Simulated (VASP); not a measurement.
# SrB in VASP: further runs, part 2 of 2

VASP 6.6.1.

### Step 5. Single point, PBE

This run uses another cell than the first one, of 21.46 Å³/atom.

Input file INCAR:

```
PREC     = Accurate       # precision mode
ENCUT    = 520            # plane-wave cutoff, eV
EDIFF    = 1E-6           # SCF threshold, eV
ISMEAR   = 0              # smearing method
SIGMA    = 0.1            # smearing width, eV
LREAL    = False          # projectors in reciprocal space
LASPH    = True           # aspherical terms in the spheres
NELM     = 100            # most SCF steps
ALGO     = Normal         # electronic algorithm
ISIF     = 2              # what is computed and relaxed
LWAVE    = False          # write WAVECAR
LCHARG   = False          # write CHGCAR
GGA      = PE             # functional
NBANDS   = 14             # bands
```

Input file KPOINTS:

```
Automatic mesh
0
Gamma
  16 16 16
```

Input file POSCAR:

```
SrB
1.0
    3.5009823588      0.0000000000      0.0000000000
    0.0000000000      3.5009823588      0.0000000000
    0.0000000000      0.0000000000      3.5009823588
Sr B
1 1
Direct
    0.5000000000      0.5000000000      0.5000000000
    0.0000000000      0.0000000000      0.0000000000
```

Potentials or basis: VASP PAW PBE potentials, release 64 (Sr_sv, B).

Command:

```sh
cat potpaw_PBE.64/Sr_sv/POTCAR potpaw_PBE.64/B/POTCAR > POTCAR
mpirun -np 1 vasp_std > vasp.out
```

OUTCAR:

```text
PREC = Accurate
   ENCUT = 520
   EDIFF = 1E-6
   ISMEAR = 0
   LREAL = False
   LASPH = True
   NELM = 100
   ISIF = 2
   GGA = PE

 ion  position               nearest neighbor table
   1  0.500  0.500  0.500-   2 3.03   2 3.03   2 3.03   2 3.03   2 3.03   2 3.03   2 3.03   2 3.03

   2  0.000  0.000  0.000-   1 3.03   1 3.03   1 3.03   1 3.03   1 3.03   1 3.03   1 3.03   1 3.03

  LATTYP: Found a simple cubic cell.
 ALAT       =     3.5009823588

  Lattice vectors:

 A1 = (   3.5009823588,   0.0000000000,   0.0000000000)
 A2 = (   0.0000000000,   3.5009823588,   0.0000000000)
 A3 = (   0.0000000000,   0.0000000000,   3.5009823588)

Analysis of symmetry for initial positions (statically):
=====================================================================
 Subroutine PRICEL returns:
 Original cell was already a primitive cell.

 Routine SETGRP: Setting up the symmetry group for a
 simple cubic supercell.

 Subroutine GETGRP returns: Found 48 space group operations
 (whereof 48 operations were pure point group operations)
 out of a pool of 48 trial point group operations.

The static configuration has the point symmetry O_h .

Analysis of symmetry for dynamics (positions and initial velocities):
=====================================================================
 Subroutine PRICEL returns:
 Original cell was already a primitive cell.

 Routine SETGRP: Setting up the symmetry group for a
 simple cubic supercell.

 Subroutine GETGRP returns: Found 48 space group operations
 (whereof 48 operations were pure point group operations)
 out of a pool of 48 trial point group operations.

The dynamic configuration has the point symmetry O_h .

 Subroutine INISYM returns: Found 48 space group operations
 (whereof 48 operations are pure point group operations),
 and found     1 'primitive' translations

----------------------------------------------------------------------------------------

                                     Primitive cell

  volume of cell :      42.9111

  direct lattice vectors                    reciprocal lattice vectors
     3.500982359  0.000000000  0.000000000     0.285634116  0.000000000  0.000000000
     0.000000000  3.500982359  0.000000000     0.000000000  0.285634116  0.000000000
     0.000000000  0.000000000  3.500982359     0.000000000  0.000000000  0.285634116

  length of vectors
     3.500982359  3.500982359  3.500982359     0.285634116  0.285634116  0.285634116

  position of ions in fractional coordinates (direct lattice)
     0.500000000  0.500000000  0.500000000
     0.000000000  0.000000000  0.000000000

  ion indices of the primitive-cell ions
   primitive index   ion index
                 1           1
                 2           2

----------------------------------------------------------------------------------------

 KPOINTS: Automatic mesh

Automatic generation of k-mesh.
 Grid dimensions read from file:
 generate k-points for:   16   16   16

 Generating k-lattice:

  Cartesian coordinates                     Fractional coordinates (reciprocal lattice)
     0.017852132  0.000000000  0.000000000     0.062500000  0.000000000  0.000000000
     0.000000000  0.017852132  0.000000000     0.000000000  0.062500000  0.000000000
     0.000000000  0.000000000  0.017852132     0.000000000  0.000000000  0.062500000

  Length of vectors
     0.017852132  0.017852132  0.017852132
[... 39 lines left out ...]
   dimension x,y,z NGX =    28 NGY =   28 NGZ =   28
   dimension x,y,z NGXF=    56 NGYF=   56 NGZF=   56
   ions per type =               1   1
   NGX,Y,Z   is equivalent  to a cutoff of  13.30, 13.30, 13.30 a.u.
   NGXF,Y,Z  is equivalent  to a cutoff of  26.59, 26.59, 26.59 a.u.
 SYSTEM =  unknown system
   PREC   = accura    normal or accurate (medium, high low for compatibility)
   ISTART =      0    job   : 0-new  1-cont  2-samecut
   ICHARG =      2    charge: 1-file 2-atom 10-const
   ISPIN  =      1    spin polarized calculation?
   LNONCOLLINEAR =      F non collinear calculations
   LSORBIT =      F    spin-orbit coupling
   LASPH  =      T    aspherical Exc in radial PAW
   ENCUT  =  520.0 eV  38.22 Ry    6.18 a.u.   6.51  6.51  6.51*2*pi/ulx,y,z
   NELM   =    100;   NELMIN=  2; NELMDL= -5     # of ELM steps
   EDIFF  = 0.1E-05   stopping-criterion for ELM
   LREAL  =      F    real-space projection
   EDIFFG = 0.1E-04   stopping-criterion for IOM
   NSW    =      0    number of steps for IOM
   IBRION =     -1    ionic relax: 0-MD 1-quasi-New 2-CG
   NFREE  =      0    steps in history (QN), initial steepest desc. (CG)
   ISIF   =      2    stress and relaxation
   ISYM   =      2    0-nonsym 1-usesym 2-fastsym
   POTIM  = 0.5000    time-step for ionic-motion
   TEBEG  =    0.0;   TEEND  =   0.0 temperature during run
   PSTRESS=    0.0 pullay stress
   NELECT =      13.0000    total number of electrons
   NUPDOWN=      -1.0000    fix difference up-down
   EMIN   =  10.00;   EMAX   =-10.00  energy-range for DOS
   EFERMI =   0.00;   METHOD = LEGACY
   ISMEAR =     0;   SIGMA  =   0.10  broadening in eV -4-tet -1-fermi 0-gaus
   EFERMI_NEDOS =   21; number of points for ismear=-14 and -15
   IALGO  =     38    algorithm
   IMIX   =      4    mixing-type and parameters
     AMIX     =   0.40;   BMIX     =  1.00
     AMIX_MAG =   1.60;   BMIX_MAG =  1.00
  volume/ion in A,a.u.               =      21.46       144.79
  Fermi-wavevector in a.u.,A,eV,Ry     =   1.099510  2.077773 16.448399  1.208923
  Thomas-Fermi vector in A             =   2.235906
   LORBIT       =      0    0 simple, 1 ext, 2 COOP (PROOUT), +10 PAW based schemes
   GGA     = PE    functional components
   LHFCALC =     F    Hartree Fock is set to
   AEXX    =    0.0000 exact exchange contribution
   IVDW    =     0    specifies the selected vdW correction
   LEPSILON=     F    determine dielectric tensor
   LRPA    =     F    only Hartree local field effects (RPA)
 non-spin polarized calculation
 Gauss-broadening in eV      SIGMA  =   0.10
  energy-cutoff  :      520.00
  volume of cell :       42.91
 maximum number of plane-waves:      1189
 NGX is ok and might be reduce to    28

 number of electron      13.0000000 magnetization

 Free energy of the ion-electron system (eV)
  ---------------------------------------------------
  ext. energy  EPLUGINS =         0.00000000
  ---------------------------------------------------
  free energy    TOTEN  =        -6.47617926 eV

  energy without entropy =       -6.46891871  energy(sigma->0) =       -6.47254898

 E-fermi :   2.8235     XC(G=0):  -9.5257

 val. band max:        2.8160341794   @ k =   0.1875   0.1875   0.0625
 cond. band min:       2.8353823721   @ k =   0.4375   0.3750   0.3125
 fundamental gap:      0.0193481927
 Fermi energy:         2.8234671443

 k-point     1 :       0.0000    0.0000    0.0000
  band No.  band energies     occupation
      1     -31.9620      2.00000
      2     -13.7191      2.00000
      3     -13.7191      2.00000
      4     -13.7191      2.00000
      5      -4.3488      2.00000
      6       4.4328      0.00000
      7       4.4328      0.00000
      8       5.0253      0.00000
      9       5.0253      0.00000
     10       5.0253      0.00000
     11       9.6229      0.00000
     12      10.1644      0.00000
     13      10.1644      0.00000
     14      10.1644      0.00000
[... 377 lines left out ...]
      1     -31.8916      2.00000
      2     -14.4582      2.00000
      3     -13.7488      2.00000
      4     -13.6325      2.00000
      5      -2.3277      2.00000
      6       0.3781      2.00000
      7       3.7318      0.00000
      8       4.2368      0.00000
      9       5.6874      0.00000
     10       9.9786      0.00000
     11      10.1252      0.00000
     12      10.4026      0.00000
     13      10.7249      0.00000
     14      12.0162      0.00000

 [... further k-points ...]

------------------------ aborting loop because EDIFF is reached ----------------------------------------

  FORCE on cell =-STRESS in cart. coord.  units (eV):
  Direction    XX          YY          ZZ          XY          YZ          ZX
  --------------------------------------------------------------------------------------
  -------------------------------------------------------------------------------------
  Total        0.0501965      0.0501965      0.0501965     -0.0000000     -0.0000000     -0.0000000
  in kB        1.8741944      1.8741944      1.8741944     -0.0000000     -0.0000000     -0.0000000
  external PRESSURE =       1.8741944 kB  Pullay stress =       0.0000000 kB

 VOLUME and BASIS-vectors are now :
 -----------------------------------------------------------------------------
  energy-cutoff  :      520.00
  volume of cell :       42.91
      direct lattice vectors                 reciprocal lattice vectors
     3.500982359  0.000000000  0.000000000     0.285634116  0.000000000  0.000000000
     0.000000000  3.500982359  0.000000000     0.000000000  0.285634116  0.000000000
     0.000000000  0.000000000  3.500982359     0.000000000  0.000000000  0.285634116

 POSITION                                       TOTAL-FORCE (eV/Angst)
 -----------------------------------------------------------------------------------
      1.75049      1.75049      1.75049         0.000000      0.000000      0.000000
      0.00000      0.00000      0.00000         0.000000      0.000000      0.000000
 -----------------------------------------------------------------------------------
    total drift:                                0.000000      0.000000      0.000000

  FREE ENERGIE OF THE ION-ELECTRON SYSTEM (eV)
  ---------------------------------------------------
  free  energy   TOTEN  =        -6.4761792627 eV

  energy  without entropy=       -6.4689187060  energy(sigma->0) =       -6.47254898
```

Run time: 34 s. Hardware: 1 thread of Intel Xeon 6975P-C (Granite Rapids), shared host; peak memory 0.23 GiB.

Results:

```
Free energy            : -6.4762 eV
Pressure               : 0.2 GPa
Band gap on the k mesh : zero (an odd number of electrons rules out a gap without spin polarisation)
```

Levels at points of the mesh, in eV from the Fermi level:
```csv
k point,band 5,band 6,band 7,band 8,band 9,band 10
"(0.00, 0.00, 0.00)",-7.17,1.61,1.61,2.20,2.20,2.20
"(0.50, 0.00, 0.00)",-5.13,-2.71,1.27,1.27,2.68,7.52
"(0.50, 0.50, 0.00)",-5.35,-0.40,-0.40,2.06,2.82,5.08
"(0.50, 0.50, 0.50)",-3.65,-1.87,-1.87,-1.87,7.66,7.66
```

Caveat: an odd number of electrons without spin polarisation forces a metal; a magnetic or distorted state may lie lower.

### Step 6. Relaxation of cell and atoms, PBE

Input file INCAR:

```
SYSTEM = SrB
ALGO = Normal
EDIFF = 1E-6
EDIFFG = -0.01
ENCUT = 600
GGA = PE
IBRION = 2
ISIF = 3
ISMEAR = 0
LASPH = .True.
LCHARG = .False.
LREAL = .False.
LWAVE = .False.
NELM = 60
NSW = 100
PREC = Accurate
SIGMA = 0.1
```

Input file KPOINTS:

```
k-points
0
Gamma
  16 16 16
  0 0 0
```

Input file POSCAR:

```
SrB
1.0
    3.5102408335      0.0000000000      0.0000000000
    0.0000000000      3.5102408335      0.0000000000
    0.0000000000      0.0000000000      3.5102408335
Sr B
1 1
Direct
    0.5000000000      0.5000000000      0.5000000000
    0.0000000000      0.0000000000      0.0000000000
```

Potentials or basis: VASP PAW PBE potentials, release 64 (Sr_sv, B).

Command:

```sh
cat potpaw_PBE.64/Sr_sv/POTCAR potpaw_PBE.64/B/POTCAR > POTCAR
mpirun -np 1 vasp_std > vasp.out
```

OUTCAR:

```text
SYSTEM = SrB
   EDIFF = 1E-6
   EDIFFG = -0.01
   ENCUT = 600
   GGA = PE
   IBRION = 2
   ISIF = 3
   ISMEAR = 0
   LASPH = .True.
   LREAL = .False.
   NELM = 60
   NSW = 100
   PREC = Accurate

 ion  position               nearest neighbor table
   1  0.500  0.500  0.500-   2 3.04   2 3.04   2 3.04   2 3.04   2 3.04   2 3.04   2 3.04   2 3.04

   2  0.000  0.000  0.000-   1 3.04   1 3.04   1 3.04   1 3.04   1 3.04   1 3.04   1 3.04   1 3.04

  LATTYP: Found a simple cubic cell.
 ALAT       =     3.5102408335

  Lattice vectors:

 A1 = (   3.5102408335,   0.0000000000,   0.0000000000)
 A2 = (   0.0000000000,   3.5102408335,   0.0000000000)
 A3 = (   0.0000000000,   0.0000000000,   3.5102408335)

Analysis of symmetry for initial positions (statically):
=====================================================================
 Subroutine PRICEL returns:
 Original cell was already a primitive cell.

 Routine SETGRP: Setting up the symmetry group for a
 simple cubic supercell.

[... 221 lines left out ...]
  band No.  band energies     occupation
      1     -31.9950      2.00000
      2     -13.7550      2.00000
      3     -13.7550      2.00000
      4     -13.7550      2.00000
      5      -4.3593      2.00000
      6       4.4142      0.00000
      7       4.4142      0.00000
      8       4.9940      0.00000
      9       4.9940      0.00000
     10       4.9940      0.00000
[... 287 lines left out ...]
 k-point    24 :       0.5000    0.1250    0.0000
  band No.  band energies     occupation
      1     -31.9259      2.00000
      2     -14.4839      2.00000
      3     -13.7844      2.00000
      4     -13.6697      2.00000
      5      -2.3511      2.00000
      6       0.3618      2.00000
      7       3.7093      0.00000
      8       4.2133      0.00000
      9       5.6621      0.00000
     10       9.9338      0.00000

 [... further k-points ...]

------------------------ aborting loop because EDIFF is reached ----------------------------------------

  FORCE on cell =-STRESS in cart. coord.  units (eV):
  Direction    XX          YY          ZZ          XY          YZ          ZX
  --------------------------------------------------------------------------------------
  -------------------------------------------------------------------------------------
  Total       -0.0039403     -0.0039403     -0.0039403     -0.0000000     -0.0000000     -0.0000000
  in kB       -0.1464551     -0.1464551     -0.1464551     -0.0000000     -0.0000000     -0.0000000
  external PRESSURE =      -0.1464551 kB  Pullay stress =       0.0000000 kB

 VOLUME and BASIS-vectors are now :
 -----------------------------------------------------------------------------
  energy-cutoff  :      600.00
  volume of cell :       43.11
      direct lattice vectors                 reciprocal lattice vectors
     3.506254826  0.000000000  0.000000000     0.285204599  0.000000000  0.000000000
    -0.000000000  3.506254826  0.000000000    -0.000000000  0.285204599  0.000000000
    -0.000000000 -0.000000000  3.506254826    -0.000000000 -0.000000000  0.285204599

 POSITION                                       TOTAL-FORCE (eV/Angst)
 -----------------------------------------------------------------------------------
      1.75313      1.75313      1.75313        -0.000000     -0.000000      0.000000
      0.00000      0.00000      0.00000         0.000000      0.000000      0.000000
 -----------------------------------------------------------------------------------
    total drift:                                0.000000      0.000000      0.000000

  FREE ENERGIE OF THE ION-ELECTRON SYSTEM (eV)
  ---------------------------------------------------
  free  energy   TOTEN  =        -6.4764974210 eV

  energy  without entropy=       -6.4691559156  energy(sigma->0) =       -6.47282667

 reached required accuracy - stopping structural energy minimisation
```

CONTCAR:

```text
SrB
   1.00000000000000
     3.5062548263537394    0.0000000000000000    0.0000000000000000
    -0.0000000000000000    3.5062548263537394    0.0000000000000000
    -0.0000000000000000   -0.0000000000000000    3.5062548263537394
  Sr              B
     1     1
Direct
     0.5000000000000000    0.5000000000000000    0.5000000000000000
     0.0000000000000000    0.0000000000000000    0.0000000000000000

  0.00000000E+00  0.00000000E+00  0.00000000E+00
  0.00000000E+00  0.00000000E+00  0.00000000E+00
```

Run time: 43 s. Hardware: 1 thread of Intel Xeon 6975P-C (Granite Rapids), shared host; peak memory 0.24 GiB.

What came out:

| Quantity | Value |
| --- | --- |
| Free energy | -6.4765 eV |
| Relaxed volume | 21.55 Å³/atom |
| Relaxed cell | a = 3.506 Å, b = 3.506 Å, c = 3.506 Å, α = 90.00°, β = 90.00°, γ = 90.00° |
| Space group after relaxing (to 0.1 Å) | Pm-3m (No. 221) |
| Energy gained by relaxing | 0.0 meV/atom |
| Ionic steps | 2 |
| Pressure after relaxing | 0.0 GPa |
| Band gap on the k mesh | zero (an odd number of electrons rules out a gap without spin polarisation) |

Final structure:
```
Sr B
1.0
     3.50625    0.00000    0.00000
     0.00000    3.50625    0.00000
     0.00000    0.00000    3.50625
Sr B
1 1
Direct
  0.50000 0.50000 0.50000
  0.00000 0.00000 0.00000
```

Caveat: an odd number of electrons without spin polarisation forces a metal; a magnetic or distorted state may lie lower.

### Step 7. Summary

| task | cell | k mesh | cutoff (eV) | gap on the mesh (eV) | pressure (GPa) | relaxed volume (Å³/atom) |
| --- | --- | --- | --- | --- | --- | --- |
| single point | a = 3.510 Å, 2 atoms, atomic positions A | 6 × 6 × 6 | 520 | none | 0.2 | - |
| single point | a = 4.880, b = 4.880, c = 3.563 Å, 4 atoms, atomic positions B | 4 × 4 × 4 | 520 | none | 0.3 | - |
| relaxation of cell and atoms | relaxed from a = 3.451, b = 3.451, c = 3.563 Å, 2 atoms, atomic positions A | 6 × 6 × 6 | 600 | none | -0.1 | 21.73 |
| single point | a = 3.501 Å, 2 atoms, atomic positions A | 16 × 16 × 16 | 520 | none | 0.2 | - |
| relaxation of cell and atoms | relaxed from a = 3.510 Å, 2 atoms, atomic positions A | 16 × 16 × 16 | 600 | none | 0.0 | 21.55 |

Alike in all rows: level PBE; potentials or basis VASP PAW PBE potentials, release 64 (Sr_sv, B); no spin polarisation; smearing gaussian 0.1 eV.

Caveats: some runs use coarse meshes; an odd number of electrons without spin polarisation forces a metal (at least some runs); a magnetic or distorted state may lie lower (at least some runs).

Absolute energies hang on the potentials; compare differences alone.

The gap in the log of VASP goes by the Fermi energy; the results here count the filled bands.